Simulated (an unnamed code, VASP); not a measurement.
## InP: VASP beside the unnamed code

```
In P
1.0
     4.21398    0.00000    0.00000
     0.00000    5.95947    0.00000
     0.00000    0.00000   20.21400
In P
3 3
Direct
  0.25000 0.09037 0.41295
  0.75000 0.66634 0.50001
  0.25000 0.09038 0.58705
  0.75000 0.87215 0.38475
  0.25000 0.40859 0.50000
  0.75000 0.87216 0.61525
```

Alike in both runs: task relaxation of the atoms; functional PBE; k mesh 6 × 5 × 1; occupations fermi-dirac, width 0.02 eV; no spin polarisation.

|  | VASP | unnamed code |
| --- | --- | --- |
| version | VASP 6.6.1 | unnamed code |
| potentials or method | VASP PAW PBE potentials, release 64 (In_d, P), cutoff 520 eV | all-electron LAPW, scalar-relativistic |

```csv
,VASP,unnamed code,unnamed code less VASP
"gap on the k mesh at the Fermi level, each at its own relaxed structure (eV)",0.74,0.75,+0.011
```

The unnamed code ran all-electron here, and VASP with PAW potentials.

Time and hardware:

|  | VASP | unnamed code |
| --- | --- | --- |
| wall time | not given | 111 s |
| run on | 2 cores (one MPI rank each) | 2 threads |
| processor | Intel Xeon 6975P-C (Granite Rapids) | Intel Xeon Platinum 8488C (Sapphire Rapids) |
| launch command | `mpirun -np 2 vasp_std > vasp.out` | `dft run input.yaml --threads 2 --pin off --max-ram 4096MiB --backend cpu --events-out ev --progress --plain --runs-dir out` |

Each time is that of a single run on a shared host, so it is rough. The unnamed code's time covers its whole relaxation, of 2 steps. The unnamed code was a development build. These times show the scale of the cost.
